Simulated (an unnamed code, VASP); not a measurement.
LiHg2: VASP beside the unnamed code

```
CELL_PARAMETERS angstrom
0.00000 3.97494 3.97494
3.97494 0.00000 3.97494
3.97494 3.97494 0.00000
ATOMIC_POSITIONS crystal
Li 0.00000 0.00000 0.00000
Li 0.25000 0.25000 0.25000
Hg 0.62500 0.62500 0.62500
Hg 0.12500 0.62500 0.62500
Hg 0.62500 0.62500 0.12500
Hg 0.62500 0.12500 0.62500
```

Alike in both runs: task relaxation of cell and atoms; functional PBE; k mesh 4 × 4 × 4; occupations gaussian, width 0.1 eV; no spin polarisation.

```csv
,VASP,unnamed code
version,VASP 6.6.1,unnamed code
potentials or method,"VASP PAW PBE potentials, release 64 (Li_sv, Hg_sv_GW)","scalar-relativistic, plane waves, PAW"
plane-wave cutoff (eV),880,420
valence electrons in the cell,86,86
```

|  | VASP | unnamed code | unnamed code less VASP |
| --- | --- | --- | --- |
| gap on the k mesh at the Fermi level, each at its own relaxed structure (eV) | none | none | - |
| relaxed volume (Å³/atom) | 24.79 | 24.63 | -0.161 |
| relaxed length of the cell vector where the two differ most in proportion (Å) | 5.948 | 5.935 | -0.0129 |

A gap of «none» marks a metal or a gap that the smearing closes.

Spin-orbit coupling is off throughout. Noted on VASP's run: the volume moved by over 15 %.

How long it took:

|  | VASP | unnamed code |
| --- | --- | --- |
| wall time | not given | 16 s |
| run on | 1 core | 1 thread |
| processor | Intel Xeon 6975P-C (Granite Rapids) | Arm Neoverse V1 |
| launch command | `mpirun -np 1 vasp_std > vasp.out` | `dft run input.yaml --threads 1 --pin off --max-ram 2560MiB --backend cpu --events-out ev --progress --plain --runs-dir out` |

Each run was timed once on a host shared with other jobs, which can slow it. The unnamed code's time covers its whole relaxation, of 4 steps. The unnamed code was a development build.
